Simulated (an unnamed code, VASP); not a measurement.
# One calculation of Ga2SiS, two programs

```
CELL_PARAMETERS angstrom
1.76275 -5.03582 0.00000
1.76275 5.03582 0.00000
0.00000 0.00000 8.36485
ATOMIC_POSITIONS crystal
Ga 0.63216 0.36784 0.01080
Ga 0.36784 0.63216 0.51080
Ga 0.36784 0.63216 0.98920
Ga 0.63216 0.36784 0.48920
Si 0.85207 0.14793 0.25000
Si 0.14793 0.85207 0.75000
S 0.07296 0.92704 0.25000
S 0.92704 0.07296 0.75000
```

Change from the starting cell: species swapped into the MgAl2Cu type (Cmcm, No. 63).

Alike in both runs: functional PBE; k mesh 3 × 3 × 2; occupations gaussian, width 0.15 eV; no spin polarisation.

The unnamed code relaxed the structure, and its values are those at the end. VASP's run is a single point on that final structure, the one shown.

|  | VASP | unnamed code |
| --- | --- | --- |
| version | VASP 6.6.1 | unnamed code |
| potentials or method | VASP PAW PBE potentials, release 64 (Ga_d, Si, S) | scalar-relativistic, plane waves, PAW |
| plane-wave cutoff (eV) | 500 | 420 |
| valence electrons in the cell | 72 | 72 |

```tsv
	VASP	unnamed code	unnamed code less VASP
gap on the k mesh at the Fermi level (eV)	none	none	-
pressure (GPa)	-0.2	-0.2	-0.06
rms of the force components (eV/Å)	0.026	0.023	-0.0030
```

A gap of «none» marks a metal or a gap that the smearing closes. The functional is the same, so the differences come from potentials, cutoffs and numerics.

The k mesh is coarse, so the values compare programs but aren't converged.

Run times:

|  | unnamed code | VASP |
| --- | --- | --- |
| wall time | 158 s | not given |
| run on | 1 thread | 1 core |
| processor | Intel Xeon at 2.5 GHz (Skylake/Cascade Lake) | Intel Xeon 8259CL |
| launch command | `dft run input.yaml --threads 1 --pin off --max-ram 2560MiB --backend cpu --events-out ev --progress --plain --runs-dir out` | `mpirun -np 1 vasp_std > vasp.out` |

Each run was timed once on a shared host, so it is rough. The unnamed code's time covers its whole relaxation, of 14 steps. The unnamed code was a development build. These times show the scale of the cost.
